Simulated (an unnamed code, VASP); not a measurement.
## One calculation of HfC2, two programs

```
Hf C
1.0
     1.56155   -6.56979    0.00000
     1.56155    6.56979    0.00000
     0.00000    0.00000    2.89460
Hf C
2 4
Direct
  0.88398 0.11602 0.75000
  0.11602 0.88398 0.25000
  0.25155 0.74845 0.75000
  0.74845 0.25155 0.25000
  0.53166 0.46834 0.75000
  0.46834 0.53166 0.25000
```

Alike in both runs: functional PBE; k mesh 12 × 12 × 12; occupations gaussian, width 0.1 eV; no spin polarisation.

The unnamed code relaxed the structure, and its values are those at the end. VASP's run is a single point on that final structure, the one shown.

|  | VASP | unnamed code |
| --- | --- | --- |
| version | VASP 6.6.1 | unnamed code |
| potentials or method | VASP PAW PBE potentials, release 64 (Hf_pv, C), cutoff 520 eV | scalar-relativistic, plane waves, PAW |
| valence electrons in the cell | 36 | 68 |

The unnamed code gave:

* gap on the k mesh at the Fermi level (eV): none
* pressure (GPa): 0.0
* rms of the force components (eV/Å): 0.003

Q: Estimate VASP's values.

A: gap on the k mesh at the Fermi level (eV): none; pressure (GPa): -1.0; rms of the force components (eV/Å): 0.006.

A gap of «none» marks a metal or a gap that the smearing closes. The functional is the same, so the differences come from potentials, cutoffs and numerics. VASP's potentials hold 36 valence electrons a cell and the unnamed code's 68, so a difference there can come from the potentials and not from the codes.

Neither program's run includes spin-orbit coupling.

How long it took:

|  | unnamed code | VASP |
| --- | --- | --- |
| wall time | 109 s | not given |
| run on | 2 threads | 1 core |
| processor | Arm Neoverse V1 | Intel Xeon Platinum 8259CL (Skylake/Cascade Lake) |
| launch command | `dft run input.yaml --threads 2 --pin off --max-ram 5120MiB --backend cpu --events-out ev --progress --plain --runs-dir out` | `mpirun -np 1 vasp_std > vasp.out` |

Each run was timed once on a shared host, so it is rough. The unnamed code's time covers its whole relaxation, of 6 steps. The unnamed code was a development build.
